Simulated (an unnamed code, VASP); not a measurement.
# Two plane-wave programs on Mo2C

```xyz
3
Lattice="2.8837 0.0000 0.0000 -1.4419 2.4974 0.0000 0.0000 0.0000 22.5975" Properties=species:S:1:pos:R:3 pbc="T T T"
Mo    0.0000    1.6649    7.0488
Mo    1.4419    0.8325    4.5000
C     0.0000    0.0000    5.7744
```

Alike in both runs: task single point; functional revPBE; dispersion D3(BJ); k mesh 12 × 12 × 1; occupations gaussian, width 0.1 eV; no spin polarisation.

```csv
,VASP,unnamed code
version,VASP 6.6.1,unnamed code
potentials or method,"VASP PAW PBE potentials, release 64 (Mo_sv, C)","scalar-relativistic, plane waves, PAW"
plane-wave cutoff (eV),520,700
valence electrons in the cell,32,32
```

```csv
,VASP,unnamed code,unnamed code less VASP
gap on the k mesh at the Fermi level (eV),none,none,-
rms of the force components (eV/Å),0.047,0.034,-0.0129
```

VASP's potentials were made for PBE, not for revPBE. Atom by atom the forces differ by 0.013 eV/Å (rms over components). A gap of «none» marks a metal or a gap that the smearing closes.

How long it took:

|  | VASP | unnamed code |
| --- | --- | --- |
| wall time | not given | 7.4 s |
| run on | 1 core | 1 thread |
| processor | Intel Xeon 8481C | Intel Xeon Platinum 8488C (Sapphire Rapids) |
| launch command | `mpirun -np 1 vasp_std > vasp.out` | `dft run input.yaml --threads 1 --pin off --max-ram 3072MiB --backend cpu --events-out ev --progress --plain --runs-dir out` |

Each run was timed once on a host shared with other jobs, which can slow it. A time includes anything else that the run computed. The unnamed code was a development build.
